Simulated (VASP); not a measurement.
# B16As15H (a cell with a defect): single point with PBE

The system is B16As15H (a cell with a defect).

```
CELL_PARAMETERS angstrom
-4.80934 4.80934 -4.80934
4.80934 4.80934 4.80934
4.80934 -4.80934 -4.80934
ATOMIC_POSITIONS crystal
B 0.00330 0.00262 0.75027
B 0.99840 0.25065 0.50078
B 0.00082 0.50014 0.24682
B 0.04686 0.79740 0.04581
B 0.25485 0.00363 0.50325
B 0.25329 0.25601 0.25219
B 0.24789 0.50014 0.99978
B 0.24948 0.75406 0.75028
B 0.50429 0.00360 0.25373
B 0.50188 0.25066 0.99731
B 0.45578 0.50191 0.75028
B 0.49942 0.75069 0.49829
B 0.75139 0.00267 0.00225
B 0.75142 0.25059 0.75026
B 0.75136 0.50188 0.45475
B 0.75137 0.75410 0.24835
As 0.99927 0.00391 0.99818
As 0.00020 0.25210 0.75028
As 0.00453 0.50181 0.50129
As 0.00040 0.75085 0.25249
As 0.25154 0.00282 0.75028
As 0.24917 0.24865 0.49710
As 0.25118 0.50266 0.25012
As 0.25353 0.75081 0.99928
As 0.50258 0.00335 0.50147
As 0.49820 0.24864 0.24808
As 0.50234 0.50183 0.00346
As 0.50353 0.75602 0.75027
As 0.75134 0.00282 0.25043
As 0.75137 0.25215 0.99906
As 0.75137 0.75601 0.50235
H 0.75158 0.40086 0.75021
```

```yaml
Program: VASP 6.6.1
Task: single point
Functional: PBE
Potentials_or_basis: VASP PAW PBE potentials, release 64 (B, As, H)
Cutoff: 420 eV
k_mesh: 1 × 1 × 1, shifted
Occupations: fermi-dirac, width 0.01 eV
Spin: no spin polarisation
Dipole_correction: no
Charge: 2
Further_INCAR_settings: LREAL = Auto; ALGO = Normal; EDIFF = 1e-06; NBANDS = 84; NELECT = 122.0
```

```
Largest force : 0.033 eV/Å
```

Forces on the atoms (eV/Å):
```
B   -0.001 -0.011 -0.002
B    0.002  0.007  0.000
B    0.007  0.003  0.000
B   -0.011 -0.006  0.001
B    0.001  0.003  0.006
B   -0.003 -0.004 -0.010
B    0.000  0.007  0.001
B   -0.001 -0.008 -0.002
B    0.002  0.002  0.005
B    0.007  0.003  0.001
B   -0.012  0.002 -0.012
B    0.001  0.000 -0.014
B   -0.013  0.001  0.001
B    0.002  0.000  0.001
B    0.002 -0.008 -0.011
B   -0.010 -0.004 -0.005
As   0.006  0.000  0.023
As   0.012  0.010  0.011
As  -0.008  0.012 -0.016
As   0.015 -0.026 -0.006
As  -0.003 -0.003 -0.001
As  -0.020 -0.005  0.008
As  -0.001  0.003 -0.003
As  -0.016  0.009 -0.007
As   0.001  0.006  0.003
As  -0.009 -0.025  0.019
As   0.006 -0.007 -0.017
As   0.006  0.020  0.005
As  -0.004  0.003  0.001
As   0.004  0.007  0.002
As   0.023 -0.002  0.004
H    0.014  0.011  0.012
```

Levels at points of the mesh, in eV from the Fermi level:
```
           k point  band 57  band 58  band 59  band 60  band 61  band 62  band 63  band 64  band 65  band 66
(0.25, 0.25, 0.25)    -0.45    -0.45    -0.35    -0.30    -0.30     0.95     1.69     1.69     3.15     3.20
```

Run time: 75 s on 1 thread of Intel Xeon 8481C (shared host), peak memory 0.41 GiB.

Caveat: the k points lie up to 0.92 Å⁻¹ apart, too coarse for converged energies, forces and pressures; the cell carries a net charge on a neutralising background, which shifts energy and pressure; the cell is charged against a uniform background, so pressure and absolute levels hang on convention.
